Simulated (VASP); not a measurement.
# TiZn7F16 (Immm) in VASP: single point with PBEsol+U

Aim: the single point of TiZn7F16 with PBEsol+U.

All numbers are computed with VASP 6.6.1; they aren't measurements. Logs are shortened: lines on timing, memory, paths and dates and some standing lists are left out, and cuts for length are marked.

### Step 1. The cell of the first run

It takes space group Immm (No. 71, orthorhombic). The conventional cell has a = 6.652 Å, b = 6.652 Å, c = 12.534 Å, α = 90.00°, β = 90.00°, γ = 90.00°. Ti (site symmetry mmm) has 6 F at 2.06 to 2.12 Å within 2.7 Å. Within 2.7 Å of Zn (site symmetry mm2) lie 6 F at 2.01 to 2.03 Å. Zn (site symmetry mmm) has 6 F at 2.03 Å within 2.7 Å. Within 2.7 Å of Zn (site symmetry mm2) lie 6 F at 2.02 to 2.03 Å. Zn (site symmetry mm2) has 6 F at 2.00 to 2.04 Å within 2.6 Å. Within 2.7 Å of F (site symmetry m2m) lie 2 Zn at 2.03 Å and 1 Ti at 2.06 Å and 1 F at 2.53 Å. F (site symmetry m) has 3 Zn at 2.01 to 2.04 Å and 1 F at 2.62 Å within 2.7 Å. Within 2.7 Å of F (site symmetry m2m) lie 3 Zn at 2.03 to 2.04 Å and 1 F at 2.60 Å.

### Step 2. Single point, PBEsol+U

INCAR

```
PREC = Accurate
ENCUT = 520
EDIFF = 1E-6
ISMEAR = 0
SIGMA = 0.05
LREAL = Auto
LASPH = True
NELM = 150
ALGO = Normal
ISIF = 2
LWAVE = False
LCHARG = False
LMAXMIX = 4
LDAU = True
LDAUTYPE = 2
LDAUL = 2 -1 -1
LDAUU = 3 0 0
LDAUJ = 0 0 0
LDAUPRINT = 1
GGA = PS
NBANDS = 122
LUSENCCL = False
```

KPOINTS

```
regular mesh
0
Gamma
  4 4 4
```

POSCAR

```
TiZn7F16
1.0
    9.4076000000      0.0000000000      0.0000000000
    4.7038000000      4.7038000000      0.0000000000
    4.7038000000      0.0000000000      6.2672000000
Ti Zn F
1 7 16
Direct
    0.0000000000      1.0000000000      0.0000000000
    0.2535504002      1.0000000000      0.4928991996
    0.5000000000      1.0000000000      0.0000000000
    0.7464495998      1.0000000000      0.5071008004
    0.8732584312      0.5000000000      0.2534831376
    0.1267415688      0.5000000000      0.7465168624
    0.3741261370      0.5000000000      0.2517477261
    0.6258738630      0.5000000000      0.7482522739
    0.0000000000      0.3099229135      0.0000000000
    0.2495789467      0.3027659887      0.5008421065
    0.5000000000      0.3046677614      0.0000000000
    0.7504210533      0.3027659887      0.4991578935
    0.5737810634      0.8029502120      0.2465374492
    0.8203185126      0.8029502120      0.7534625508
    0.0683573193      0.7997046902      0.2638759809
    0.3322333002      0.7997046902      0.7361240191
    0.0000000000      0.6900770865      0.0000000000
    0.2495789467      0.6972340113      0.5008421065
    0.5000000000      0.6953322386      0.0000000000
    0.7504210533      0.6972340113      0.4991578935
    0.1796814874      0.1970497880      0.2465374492
    0.4262189366      0.1970497880      0.7534625508
    0.6677666998      0.2002953098      0.2638759809
    0.9316426807      0.2002953098      0.7361240191
```

Potentials or basis: VASP PAW PBE potentials, release 64 (Ti_sv, Zn, F).

Run with:

```
cat potpaw_PBE.64/Ti_sv/POTCAR potpaw_PBE.64/Zn/POTCAR potpaw_PBE.64/F/POTCAR > POTCAR
mpirun -np 1 vasp_std > vasp.out
```

OUTCAR:

```text
PREC = Accurate
   ENCUT = 520
   EDIFF = 1E-6
   ISMEAR = 0
   LREAL = Auto
   LASPH = True
   NELM = 150
   ISIF = 2
   GGA = PS

 ion  position               nearest neighbor table
   1  0.000  0.000  0.000-   9 2.06  17 2.06  15 2.12  24 2.12  23 2.12  16 2.12
   2  0.254  0.000  0.493-  10 2.01  18 2.01  24 2.02  16 2.02  21 2.03  13 2.03
   3  0.500  0.000  0.000-  13 2.03  14 2.03  21 2.03  22 2.03  11 2.03  19 2.03
   4  0.746  0.000  0.507-  20 2.01  12 2.01  15 2.02  23 2.02  14 2.03  22 2.03
   5  0.873  0.500  0.253-  13 2.02  21 2.02  12 2.02  20 2.02   9 2.03  17 2.03
   6  0.127  0.500  0.747-  14 2.02  22 2.02  18 2.02  10 2.02   9 2.03  17 2.03
   7  0.374  0.500  0.252-  23 2.00  15 2.00  18 2.04  10 2.04  19 2.04  11 2.04
   8  0.626  0.500  0.748-  16 2.00  24 2.00  12 2.04  20 2.04  11 2.04  19 2.04
   9  0.000  0.310  0.000-   5 2.03   6 2.03   1 2.06
  10  0.250  0.303  0.501-   2 2.01   6 2.02   7 2.04
  11  0.500  0.305  0.000-   3 2.03   8 2.04   7 2.04
  12  0.750  0.303  0.499-   4 2.01   5 2.02   8 2.04
  13  0.574  0.803  0.247-   5 2.02   2 2.03   3 2.03
  14  0.820  0.803  0.753-   6 2.02   4 2.03   3 2.03
[... 8 lines left out ...]
  23  0.668  0.200  0.264-   7 2.00   4 2.02   1 2.12
  24  0.932  0.200  0.736-   8 2.00   2 2.02   1 2.12

  LATTYP: Found a body centered tetragonal cell.
 ALAT       =     6.6521777547
 C/A-ratio  =     1.8842551210

  Lattice vectors:

 A1 = (   0.0000000000,  -4.7038000000,  -6.2672000000)
 A2 = (   0.0000000000,   4.7038000000,  -6.2672000000)
 A3 = (   4.7038000000,   0.0000000000,   6.2672000000)

Analysis of symmetry for initial positions (statically):
=====================================================================
 Subroutine PRICEL returns:
 Original cell was already a primitive cell.

 Routine SETGRP: Setting up the symmetry group for a
 body centered tetragonal supercell.

 Subroutine GETGRP returns: Found  8 space group operations
 (whereof  8 operations were pure point group operations)
 out of a pool of 16 trial point group operations.

The static configuration has the point symmetry D_2h.

[... 211 lines left out ...]

 occupancies and eigenvectors

  o =  0.0252  v =  0.0000 -0.0000 -0.0000  0.0000  1.0000 -0.0000 -0.0000 -0.0000 -0.0000 -0.0000      0.0000  0.0000  0.0000  0.0000  0.0000 -0.0000 -0.0000 -0.0000 -0.0000 -0.0000
  o =  0.0252  v =  0.0000  0.0000  0.0000  0.0000  0.0000  0.0000 -0.0000 -0.0000 -0.0000  1.0000      0.0000  0.0000  0.0000  0.0000  0.0000  0.0000  0.0000  0.0000  0.0000  0.0000
  o =  0.0286  v =  0.0000 -0.7071  0.0000 -0.7071 -0.0000  0.0000  0.0000  0.0000  0.0000  0.0000      0.0000  0.0000  0.0000  0.0000  0.0000  0.0000  0.0000  0.0000  0.0000  0.0000
  o =  0.0286  v =  0.0000  0.0000  0.0000  0.0000  0.0000  0.0000 -0.7071  0.0000 -0.7071 -0.0000      0.0000  0.0000  0.0000  0.0000  0.0000  0.0000  0.0000  0.0000  0.0000  0.0000
  o =  0.0795  v =  0.0000  0.0000  0.0000  0.0000  0.0000  0.0000 -0.7071  0.0000  0.7071 -0.0000      0.0000  0.0000  0.0000  0.0000  0.0000  0.0000  0.0000  0.0000  0.0000  0.0000
  o =  0.0795  v =  0.0000 -0.7071  0.0000  0.7071 -0.0000  0.0000  0.0000  0.0000  0.0000  0.0000      0.0000  0.0000  0.0000  0.0000  0.0000  0.0000  0.0000  0.0000  0.0000  0.0000
  o =  0.1042  v = -0.0000 -0.0000 -0.0000 -0.0000 -0.0000 -0.8038 -0.0000  0.5949  0.0000  0.0000      0.0000  0.0000  0.0000  0.0000  0.0000  0.0000  0.0000  0.0000  0.0000  0.0000
  o =  0.1042  v = -0.8038 -0.0000  0.5949  0.0000  0.0000  0.0000  0.0000  0.0000  0.0000  0.0000      0.0000  0.0000 -0.0000 -0.0000 -0.0000 -0.0000 -0.0000 -0.0000 -0.0000 -0.0000
  o =  0.6835  v = -0.5949  0.0000 -0.8038 -0.0000 -0.0000 -0.0000 -0.0000 -0.0000 -0.0000 -0.0000      0.0000  0.0000  0.0000  0.0000  0.0000  0.0000  0.0000  0.0000  0.0000  0.0000
  o =  0.6835  v =  0.0000  0.0000  0.0000  0.0000  0.0000 -0.5949  0.0000 -0.8038  0.0000 -0.0000      0.0000  0.0000  0.0000  0.0000  0.0000  0.0000  0.0000  0.0000  0.0000  0.0000

 number of electron     208.0000021 magnetization

 Free energy of the ion-electron system (eV)
  ---------------------------------------------------
  ext. energy  EPLUGINS =         0.00000000
  ---------------------------------------------------
  free energy    TOTEN  =      -104.45935245 eV

  energy without entropy =     -104.44118217  energy(sigma->0) =     -104.45026731

 E-fermi :   3.6726     XC(G=0): -10.6139

 val. band max:        3.6574416727   @ k =   0.2500   0.0000   0.0000
 cond. band min:       3.7216857930   @ k =   0.0000   0.2500   0.0000
 fundamental gap:      0.0642441204
 Fermi energy:         3.6725997292

 k-point     1 :       0.0000    0.0000    0.0000
  band No.  band energies     occupation
      1     -54.9025      2.00000
      2     -32.2142      2.00000
      3     -31.0694      2.00000
      4     -30.6564      2.00000
      5     -22.9061      2.00000
      6     -22.4699      2.00000
[... 2131 lines left out ...]
    115       8.1642      0.00000
    116       8.4299      0.00000
 [bands above 116 left out]

------------------------ aborting loop because EDIFF is reached ----------------------------------------

  FORCE on cell =-STRESS in cart. coord.  units (eV):
  Direction    XX          YY          ZZ          XY          YZ          ZX
  --------------------------------------------------------------------------------------
  -------------------------------------------------------------------------------------
  Total        4.8488178      4.8488178      8.3374340     -0.4309827      0.0000000      0.0000000
  in kB       28.0120701     28.0120701     48.1661291     -2.4898269      0.0000000      0.0000000
  external PRESSURE =      34.7300898 kB  Pullay stress =       0.0000000 kB

 VOLUME and BASIS-vectors are now :
 -----------------------------------------------------------------------------
  energy-cutoff  :      520.00
  volume of cell :      277.33
      direct lattice vectors                 reciprocal lattice vectors
     9.407600000  0.000000000  0.000000000     0.106297036 -0.106297036 -0.079780444
     4.703800000  4.703800000  0.000000000     0.000000000  0.212594073  0.000000000
     4.703800000  0.000000000  6.267200000     0.000000000  0.000000000  0.159560888

 POSITION                                       TOTAL-FORCE (eV/Angst)
 -----------------------------------------------------------------------------------
      0.00000      0.00000      0.00000         0.000000      0.000000     -0.000000
      4.70380      0.00000      3.08910         0.000000      0.000000     -0.265504
      4.70380      0.00000      0.00000         0.000000      0.000000     -0.000000
      9.40760      0.00000      3.17810         0.000000      0.000000      0.265504
     11.75950      2.35190      1.58863        -0.000000      0.000000      0.470542
      7.05570      2.35190      4.67857         0.000000      0.000000     -0.470542
[... 16 lines left out ...]
      8.46545      0.94215      1.65376         0.335737     -0.335737     -0.465567
     13.16925      0.94215      4.61344         0.335737     -0.335737      0.465567
 -----------------------------------------------------------------------------------
    total drift:                                0.000000      0.000000      0.000000

  FREE ENERGIE OF THE ION-ELECTRON SYSTEM (eV)
  ---------------------------------------------------
  free  energy   TOTEN  =      -104.4593524541 eV

  energy  without entropy=     -104.4411821682  energy(sigma->0) =     -104.45026731
```

stdout:

```text
[vt-gpu-p2-0:11052] opal_ifinit: socket() failed with errno=97
 Offloading initialized ...    1 GPUs detected
 POSCAR found type information on POSCAR TiZnF
 POSCAR found :  3 types and      24 ions
 scaLAPACK will be used selectively (only on CPU)
 -----------------------------------------------------------------------------
|                                                                             |
|                                                                             |
|     You enforced a specific xc type in the INCAR file but a different       |
|     I HOPE YOU KNOW WHAT YOU ARE DOING!                                     |
|                                                                             |
 -----------------------------------------------------------------------------

 LDA part: xc-table for (Slater+PW92), standard interpolation
 POSCAR, INCAR and KPOINTS ok, starting setup
 FFT: planning ... GRIDC
 FFT: planning ... GRID_SOFT
 FFT: planning ... GRID
 WAVECAR not read
 entering main loop
```

It took 8.7 min on 1 × NVIDIA H100 80GB with 1 thread of Intel Xeon Platinum 8481C at 2.70GHz (Sapphire Rapids), shared host; peak memory 1.6 GiB.

Results:

| Property | Result |
| --- | --- |
| Free energy | -104.4594 eV |
| Pressure | 3.5 GPa |
| Largest force | 1.138 eV/Å |
| Band gap on the k mesh | zero (bands 104 and 105 overlap by 0.02 eV) |

Forces in eV/Å, atoms in the order of the input:
```
Ti   0.000  0.000  0.000
Zn   0.000  0.000 -0.266
Zn   0.000  0.000  0.000
Zn   0.000  0.000  0.266
Zn   0.000  0.000  0.471
Zn   0.000  0.000 -0.471
Zn   0.000  0.000 -0.107
Zn   0.000  0.000  0.107
F   -0.805 -0.805  0.000
F   -0.024 -0.024  0.034
F    0.002  0.002  0.000
F   -0.024 -0.024 -0.034
F    0.132 -0.132 -0.021
F    0.132 -0.132  0.021
F   -0.336  0.336 -0.466
F   -0.336  0.336  0.466
F    0.805  0.805  0.000
F    0.024  0.024  0.034
F   -0.002 -0.002  0.000
F    0.024  0.024 -0.034
F   -0.132  0.132 -0.021
F   -0.132  0.132  0.021
F    0.336 -0.336 -0.466
F    0.336 -0.336  0.466
```

Stress tensor (GPa, compression positive):
```
 2.80 -0.25  0.00
-0.25  2.80  0.00
 0.00  0.00  4.82
```

Levels at points of the mesh, in eV from the Fermi level:
```
           k point  band 102  band 103  band 104  band 105  band 106  band 107
(0.00, 0.00, 0.00)     -4.76     -4.52     -0.82     -0.03      0.94      1.17
(0.50, 0.00, 0.00)     -4.55     -4.48     -0.03      0.94      0.95      1.12
(0.50, 0.50, 0.50)     -4.55     -4.41     -0.04      0.84      0.91      1.07
(0.00, 0.50, 0.00)     -4.48     -4.44     -0.02      0.88      1.12      1.63
(0.00, 0.00, 0.50)     -4.78     -4.74     -0.06      0.86      0.94      1.00
```

Eigenvalues of the final occupation matrices:
```csv
site,spin,trace,eigenvalues
site 1 d,1,0.92,0.03 0.03 0.08 0.10 0.68
site 1 d,2,0.92,0.03 0.03 0.08 0.10 0.68
```

Caveat: the cell stands under pressure; the PAW data sets were made with another functional, which shifts forces and pressure a little; U without spin polarisation on a metal has little footing.

The gap in the log of VASP goes by the Fermi energy; the results here count the filled bands.